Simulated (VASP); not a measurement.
Set up this calculation in VASP 6.6.1, as the native input.

```
Task                   : single point
Functional             : PBE
Potentials or basis    : VASP PAW PBE potentials, release 64 (Te, Pb_d, S)
Cutoff                 : 500 eV
k mesh                 : 2 × 3 × 3
Occupations            : gaussian, width 0.15 eV
Spin                   : no spin polarisation
Dipole correction      : no
Further INCAR settings : ALGO = Normal; EDIFF = 1e-06; NBANDS = 31
```

The structure of TePbS4 lies in POSCAR:

```
TePbS4
1.0
    7.1064127888      0.0000000000      0.0000000000
    0.0000000000      2.8758302500      4.0339384148
    0.0000000000     -2.8758302500      4.0339384148
Te Pb S
1 1 4
Direct
    0.0000000000      0.3539775904      0.3539775904
    0.5000000000      0.9838198229      0.9838198229
    0.2409795836      0.5166494445     -0.0419910362
    0.7590204164     -0.0419910362      0.5166494445
    0.2409795836     -0.0419910362      0.5166494445
    0.7590204164      0.5166494445     -0.0419910362
```

The cell was generated, and may not be a known phase.

The input as run:

INCAR

```
  PREC = Accurate
  ENCUT = 500
  EDIFF = 1E-6
  ISMEAR = 0
  SIGMA = 0.15
  LREAL = F
  LASPH = T
  NELM = 120
  ALGO = Normal
  ISIF = 2
  LWAVE = F
  LCHARG = F
  GGA = PE
  NBANDS = 31
  GGA_COMPAT = F
```

KPOINTS

```
Automatic mesh
0
Gamma
  2 3 3
```

Potentials or basis: VASP PAW PBE potentials, release 64 (Te, Pb_d, S).

Command:

```bash
$ cat potpaw_PBE.64/Te/POTCAR potpaw_PBE.64/Pb_d/POTCAR potpaw_PBE.64/S/POTCAR > POTCAR
$ mpirun -np 1 vasp_std > vasp.out
```

It gave:

```json
{"Pressure": "0.0 GPa", "Largest force": "0.072 eV/Å", "Band gap on the k mesh": "zero (bands 22 and 23 overlap by 0.68 eV)"}
```

Caveat: the k points lie up to 0.45 Å⁻¹ apart, too coarse for converged energies and pressures of a metal; semilocal functionals underestimate gaps, and a narrow one can read as zero; spin-orbit coupling is left out, which moves the levels of the heavy elements.

Run time: 59 s on 1 thread of Intel Xeon 8481C (shared host), peak memory 0.26 GiB.
